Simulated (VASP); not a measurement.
# CuGe4 in VASP: further runs

Runs on CuGe4. Level: PBE+D3(BJ). Tasks: single point.

Program: VASP 6.6.1. These are calculated values, not measurements. Logs are shortened: lines on timing, memory, paths and dates and some standing lists are left out, and cuts for length are marked.

**1. The cell of the first run**

The cell holds a slab with vacuum, 5 atoms: a = 4.030 Å, b = 4.030 Å, c = 21.498 Å, α = 90.00°, β = 90.00°, γ = 120.00°.

**2. Single point, PBE+D3(BJ)**

The input, INCAR:

```
SYSTEM = CuGe4
ALGO = Normal
DIPOL = 0.5 0.5 0.335
EDIFF = 1E-6
ENCUT = 520
GGA = PE
IDIPOL = 3
ISIF = 2
ISMEAR = 0
IVDW = 12
LASPH = .True.
LCHARG = .False.
LDIPOL = .True.
LREAL = .False.
LWAVE = .False.
NBANDS = 42
NELM = 60
PREC = Accurate
SIGMA = 0.1
```

The input, KPOINTS:

```
k-points
0
Gamma
  9 9 1
  0 0 0
```

The input, POSCAR:

```
CuGe4
1.0
    4.0303587933      0.0000000000      0.0000000000
   -2.0151793967      3.4903931014      0.0000000000
    0.0000000000      0.0000000000     21.4984134729
Ge Cu
4 1
Direct
    0.3333333333      0.6666666667      0.1860602414
    0.0000000000      0.0000000000      0.2243278812
    0.0000000000      0.0000000000      0.3459155542
    0.6666666667      0.3333333333      0.3813496974
    1.5555555556      0.5555555556      0.5348493966
```

Potentials or basis: VASP PAW PBE potentials, release 64 (Ge_d, Cu).

The run is started by

```bash
$ cat potpaw_PBE.64/Ge_d/POTCAR potpaw_PBE.64/Cu/POTCAR > POTCAR
$ mpirun -np 1 vasp_std > vasp.out
```

OUTCAR:

```text
SYSTEM = CuGe4
   EDIFF = 1E-6
   ENCUT = 520
   GGA = PE
   ISIF = 2
   ISMEAR = 0
   IVDW = 12
   LASPH = .True.
   LREAL = .False.
   NELM = 60
   PREC = Accurate
 IVDW          = 12

 ion  position               nearest neighbor table
   1  0.333  0.667  0.186-   2 2.47   2 2.47   2 2.47
   2  0.000  0.000  0.224-   1 2.47   1 2.47   1 2.47   3 2.61
   3  0.000  0.000  0.346-   4 2.45   4 2.45   4 2.45   2 2.61
   4  0.667  0.333  0.381-   3 2.45   3 2.45   3 2.45
   5  0.556  0.556  0.535-

  LATTYP: Found a hexagonal cell.
 ALAT       =     4.0303587933
 C/A-ratio  =     5.3341190141

  Lattice vectors:

 A1 = (   4.0303587933,   0.0000000000,   0.0000000000)
 A2 = (  -2.0151793967,   3.4903931014,   0.0000000000)
 A3 = (   0.0000000000,   0.0000000000,  21.4984134729)

Analysis of symmetry for initial positions (statically):
=====================================================================
 Subroutine PRICEL returns:
 Original cell was already a primitive cell.

 Routine SETGRP: Setting up the symmetry group for a
 hexagonal supercell.

 Subroutine GETGRP returns: Found  1 space group operations
 (whereof  1 operations were pure point group operations)
 out of a pool of 24 trial point group operations.

The static configuration has the point symmetry C_1 .

Analysis of symmetry for dynamics (positions and initial velocities):
=====================================================================
 Subroutine PRICEL returns:
 Original cell was already a primitive cell.

 Routine SETGRP: Setting up the symmetry group for a
 hexagonal supercell.

 Subroutine GETGRP returns: Found  1 space group operations
 (whereof  1 operations were pure point group operations)
 out of a pool of 24 trial point group operations.

The dynamic configuration has the point symmetry C_1 .

 Subroutine INISYM returns: Found  1 space group operations
 (whereof  1 operations are pure point group operations),
 and found     1 'primitive' translations

----------------------------------------------------------------------------------------

                                     Primitive cell

  volume of cell :     302.4297

  direct lattice vectors                    reciprocal lattice vectors
     4.030358793  0.000000000  0.000000000     0.248116868  0.143250340  0.000000000
    -2.015179397  3.490393101  0.000000000     0.000000000  0.286500681  0.000000000
     0.000000000  0.000000000 21.498413473     0.000000000  0.000000000  0.046515060

  length of vectors
     4.030358793  4.030358793 21.498413473     0.286500681  0.286500681  0.046515060

  position of ions in fractional coordinates (direct lattice)
     0.333333333  0.666666667  0.186060241
     0.000000000  0.000000000  0.224327881
     0.000000000  0.000000000  0.345915554
     0.666666667  0.333333333  0.381349697
     0.555555556  0.555555556  0.534849397

  ion indices of the primitive-cell ions
   primitive index   ion index
                 1           1
                 2           2
                 3           3
                 4           4
                 5           5

----------------------------------------------------------------------------------------

 KPOINTS: k-points

Automatic generation of k-mesh.
 Grid dimensions read from file:
 generate k-points for:    9    9    1

 Generating k-lattice:

  Cartesian coordinates                     Fractional coordinates (reciprocal lattice)
     0.027568541  0.015916704  0.000000000     0.111111111  0.000000000  0.000000000
     0.000000000  0.031833409  0.000000000     0.000000000  0.111111111  0.000000000
     0.000000000  0.000000000  0.046515060     0.000000000  0.000000000  1.000000000

  Length of vectors
     0.031833409  0.031833409  0.046515060

  Shift w.r.t. Gamma in fractional coordinates (k-lattice)
     0.000000000  0.000000000  0.000000000

 Subroutine IBZKPT returns following result:
 ===========================================

 Found     41 irreducible k-points:

 Following reciprocal coordinates:
            Coordinates               Weight
  0.000000  0.000000  0.000000      1.000000
  0.111111  0.000000  0.000000      2.000000
  0.000000  0.111111  0.000000      2.000000
 -0.111111  0.111111  0.000000      2.000000
  0.222222 -0.000000  0.000000      2.000000
  0.000000  0.222222  0.000000      2.000000
[... 16 lines left out ...]
  0.333333  0.111111  0.000000      2.000000
 -0.111111  0.444444  0.000000      2.000000
 [... further k-points ...]
   k-points           NKPTS =     41   k-points in BZ     NKDIM =     41   number of bands    NBANDS=     42
   number of dos      NEDOS =    301   number of ions     NIONS =      5
   total plane-waves  NPLWV = 144000
   dimension x,y,z NGX =    30 NGY =   30 NGZ =  160
   dimension x,y,z NGXF=    60 NGYF=   60 NGZF=  320
   ions per type =               4   1
   NGX,Y,Z   is equivalent  to a cutoff of  12.37, 12.37, 12.37 a.u.
   NGXF,Y,Z  is equivalent  to a cutoff of  24.75, 24.75, 24.75 a.u.
 SYSTEM =  CuGe4
   PREC   = accura    normal or accurate (medium, high low for compatibility)
   ISTART =      0    job   : 0-new  1-cont  2-samecut
   ICHARG =      2    charge: 1-file 2-atom 10-const
   ISPIN  =      1    spin polarized calculation?
   LNONCOLLINEAR =      F non collinear calculations
   LSORBIT =      F    spin-orbit coupling
   LASPH  =      T    aspherical Exc in radial PAW
   ENCUT  =  520.0 eV  38.22 Ry    6.18 a.u.   7.49  7.49 39.97*2*pi/ulx,y,z
   NELM   =     60;   NELMIN=  2; NELMDL= -5     # of ELM steps
   EDIFF  = 0.1E-05   stopping-criterion for ELM
   LREAL  =      F    real-space projection
   EDIFFG = 0.1E-04   stopping-criterion for IOM
   NSW    =      0    number of steps for IOM
   IBRION =     -1    ionic relax: 0-MD 1-quasi-New 2-CG
   NFREE  =      0    steps in history (QN), initial steepest desc. (CG)
   ISIF   =      2    stress and relaxation
   ISYM   =      2    0-nonsym 1-usesym 2-fastsym
   POTIM  = 0.5000    time-step for ionic-motion
   TEBEG  =    0.0;   TEEND  =   0.0 temperature during run
   PSTRESS=    0.0 pullay stress
   NELECT =      67.0000    total number of electrons
   NUPDOWN=      -1.0000    fix difference up-down
   EMIN   =  10.00;   EMAX   =-10.00  energy-range for DOS
   EFERMI =   0.00;   METHOD = LEGACY
   ISMEAR =     0;   SIGMA  =   0.10  broadening in eV -4-tet -1-fermi 0-gaus
   EFERMI_NEDOS =   21; number of points for ismear=-14 and -15
   IALGO  =     38    algorithm
   IMIX   =      4    mixing-type and parameters
     AMIX     =   0.40;   BMIX     =  1.00
     AMIX_MAG =   1.60;   BMIX_MAG =  1.00
  volume/ion in A,a.u.               =      60.49       408.18
  Fermi-wavevector in a.u.,A,eV,Ry     =   0.990585  1.871934 13.350826  0.981258
  Thomas-Fermi vector in A             =   2.122265
   LORBIT       =      0    0 simple, 1 ext, 2 COOP (PROOUT), +10 PAW based schemes
   GGA     = PE    functional components
   LHFCALC =     F    Hartree Fock is set to
   AEXX    =    0.0000 exact exchange contribution
   IVDW    =    12    specifies the selected vdW correction
   LEPSILON=     F    determine dielectric tensor
   LRPA    =     F    only Hartree local field effects (RPA)
 non-spin polarized calculation
 Gauss-broadening in eV      SIGMA  =   0.10
  energy-cutoff  :      520.00
  volume of cell :      302.43
 maximum number of plane-waves:      8193
 NGX is ok and might be reduce to    30

 dipolmoment           0.000000      0.000000     -0.000008 electrons x Angstroem

 number of electron      67.0000019 magnetization

 dipolmoment           0.000000      0.000000      0.001349 electrons x Angstroem

 Free energy of the ion-electron system (eV)
  ---------------------------------------------------
  ext. energy  EPLUGINS =         0.00000000
  ---------------------------------------------------
  free energy    TOTEN  =       -17.72849533 eV

  energy without entropy =      -17.71231489  energy(sigma->0) =      -17.72040511

 E-fermi :  -1.3949     XC(G=0):  -4.6732

 val. band max:       -1.4712280950   @ k =  -0.3333   0.2222   0.0000
 cond. band min:      -1.3938908357   @ k =   0.1111   0.3333   0.0000
 fundamental gap:      0.0773372594
 Fermi energy:        -1.3948809864

 k-point     1 :       0.0000    0.0000    0.0000
  band No.  band energies     occupation
      1     -25.8003      2.00000
      2     -25.7999      2.00000
      3     -25.7794      2.00000
      4     -25.7519      2.00000
      5     -25.7513      2.00000
      6     -25.7326      2.00000
[... 34 lines left out ...]
     41       2.7862      0.00000
     42       2.7870      0.00000

 k-point     2 :       0.1111    0.0000    0.0000
  band No.  band energies     occupation
      1     -25.8066      2.00000
      2     -25.8030      2.00000
      3     -25.7797      2.00000
      4     -25.7503      2.00000
      5     -25.7501      2.00000
      6     -25.7303      2.00000
[... 34 lines left out ...]
     41       2.7619      0.00000
     42       3.2791      0.00000

 k-point     3 :       0.0000    0.1111    0.0000
  band No.  band energies     occupation
      1     -25.8067      2.00000
      2     -25.8029      2.00000
      3     -25.7797      2.00000
      4     -25.7503      2.00000
      5     -25.7500      2.00000
      6     -25.7304      2.00000
[... 34 lines left out ...]
     41       2.7615      0.00000
     42       3.2782      0.00000

 k-point     4 :      -0.1111    0.1111    0.0000
  band No.  band energies     occupation
      1     -25.8065      2.00000
      2     -25.8032      2.00000
      3     -25.7798      2.00000
      4     -25.7504      2.00000
      5     -25.7502      2.00000
      6     -25.7292      2.00000
[... 844 lines left out ...]
     41       3.6319      0.00000
     42       3.9073      0.00000

 k-point    23 :       0.3333    0.1111    0.0000
  band No.  band energies     occupation
      1     -25.8210      2.00000
      2     -25.8163      2.00000
      3     -25.7871      2.00000
      4     -25.7543      2.00000
      5     -25.7375      2.00000
      6     -25.7177      2.00000
[... 34 lines left out ...]
     41       3.8465      0.00000
     42       4.2809      0.00000

 k-point    24 :      -0.1111    0.4444    0.0000
  band No.  band energies     occupation
      1     -25.8208      2.00000
      2     -25.8165      2.00000
      3     -25.7875      2.00000
      4     -25.7544      2.00000
      5     -25.7375      2.00000
      6     -25.7166      2.00000
[... 34 lines left out ...]
     41       3.7964      0.00000
     42       4.3717      0.00000

 [... further k-points ...]

------------------------ aborting loop because EDIFF is reached ----------------------------------------

 vacuum level on the upper side and lower side of the slab       (xc-potential included)        -0.158        -0.089

 Edisp (eV)   -1.15722

 E8    (eV) :    -0.5319

  FORCE on cell =-STRESS in cart. coord.  units (eV):
  Direction    XX          YY          ZZ          XY          YZ          ZX
  --------------------------------------------------------------------------------------
  -------------------------------------------------------------------------------------
  Total      -2.03874    -1.98839    -2.39565     0.17107    -0.34295     0.41410
  in kB     -10.80059   -10.53388   -12.69139     0.90629    -1.81684     2.19377
  external pressure =      -11.34 kB  Pullay stress =        0.00 kB

 VOLUME and BASIS-vectors are now :
 -----------------------------------------------------------------------------
  energy-cutoff  :      520.00
  volume of cell :      302.43
      direct lattice vectors                 reciprocal lattice vectors
     4.030358793  0.000000000  0.000000000     0.248116868  0.143250340  0.000000000
    -2.015179397  3.490393101  0.000000000     0.000000000  0.286500681  0.000000000
     0.000000000  0.000000000 21.498413473     0.000000000  0.000000000  0.046515060

 POSITION                                       TOTAL-FORCE (eV/Angst)
 -----------------------------------------------------------------------------------
     -0.00000      2.32693      4.00000         0.013965     -0.019402      0.149291
      0.00000      0.00000      4.82269        -0.017901      0.021362     -0.065864
      0.00000      0.00000      7.43664         0.021652     -0.008477     -0.090201
      2.01518      1.16346      8.19841        -0.146772      0.116818      0.612631
      1.11954      1.93911     11.49841         0.129056     -0.110301     -0.605857
 -----------------------------------------------------------------------------------
    total drift:                               -0.000779     -0.001303     -0.004453

  FREE ENERGIE OF THE ION-ELECTRON SYSTEM (eV)
  ---------------------------------------------------
  free  energy   TOTEN  =       -18.8857177449 eV

  energy  without entropy=      -18.8695373066  energy(sigma->0) =      -18.87762753

 vacuum level on the upper side and lower side of the slab         3.087         3.124
```

It took 7.9 min on 1 thread of AMD EPYC 9R45 (Zen 5), shared host; peak memory 0.63 GiB.

Results:

* Free energy: -18.8857 eV
* Largest force: 0.641 eV/Å
* Band gap on the k mesh: zero (an odd number of electrons rules out a gap without spin polarisation)
* Dispersion energy per atom: -0.231 eV

Forces on the atoms (eV/Å):
```
Ge   0.014 -0.019  0.149
Ge  -0.018  0.021 -0.066
Ge   0.022 -0.008 -0.090
Ge  -0.147  0.117  0.613
Cu   0.129 -0.110 -0.606
```

Caveat: an odd number of electrons without spin polarisation forces a metal; a magnetic or distorted state may lie lower.

**3. Single point, PBE+D3(BJ)**

The input, INCAR:

```
SYSTEM = CuGe4
PREC     = Accurate       ! precision mode
ENCUT    = 520            ! plane-wave cutoff, eV
EDIFF    = 1E-7           ! SCF threshold, eV
ISMEAR   = 0              ! smearing method
SIGMA    = 0.1            ! smearing width, eV
LREAL    = .False.        ! projectors in reciprocal space
LASPH    = .True.         ! aspherical terms in the spheres
NELM     = 100            ! most SCF steps
ALGO     = Normal         ! electronic algorithm
ISIF     = 2              ! what is computed and relaxed
LWAVE    = .False.        ! write WAVECAR
LCHARG   = .False.        ! write CHGCAR
LDIPOL   = .True.       
IDIPOL   = 3            
DIPOL    = 0.5 0.5 0.335
GGA      = PE             ! functional
IVDW     = 12             ! dispersion correction
NBANDS   = 42             ! bands
```

The input, KPOINTS:

```
regular mesh
0
Gamma
  9 9 1
  0 0 0
```

POSCAR: that of step 2 with these lines changed.

```diff
@@ -12,2 +12,2 @@
     0.6666666667      0.3333333333      0.3813496974
-    1.5555555556      0.5555555556      0.5348493966
+    0.7777777778      0.7777777778      0.5348493966
```

Potentials or basis: VASP PAW PBE potentials, release 64 (Ge_d, Cu).

The run is started by

```bash
$ cat potpaw_PBE.64/Ge_d/POTCAR potpaw_PBE.64/Cu/POTCAR > POTCAR
$ mpirun -np 1 vasp_std > vasp.out
```

Run time: 8.9 min. Hardware: 1 thread of AMD EPYC 9R45 (Zen 5), shared host; peak memory 0.64 GiB.

It converged, with:

```yaml
Free_energy: -18.8233 eV
Largest_force: 0.506 eV/Å
Band_gap_on_the_k_mesh: zero (an odd number of electrons rules out a gap without spin polarisation)
Dispersion_energy_per_atom: -0.232 eV
```

Forces in eV/Å, atoms in the order of the input:
```
Ge  -0.005 -0.033  0.159
Ge   0.003  0.032 -0.102
Ge   0.014  0.004 -0.060
Ge  -0.037  0.110  0.493
Cu   0.025 -0.112 -0.491
```

Levels at points of the mesh, in eV from the Fermi level:
| k point | band 29 | band 30 | band 31 | band 32 | band 33 | band 34 | band 35 | band 36 | band 37 | band 38 |
| --- | --- | --- | --- | --- | --- | --- | --- | --- | --- | --- |
| (0.00, 0.00, 0.00) | -0.85 | -0.83 | -0.55 | -0.54 | 0.05 | 0.05 | 0.68 | 1.16 | 1.69 | 3.57 |

Caveat: an odd number of electrons without spin polarisation forces a metal; a magnetic or distorted state may lie lower.

The gap in the log of VASP goes by the Fermi energy; the results here count the filled bands.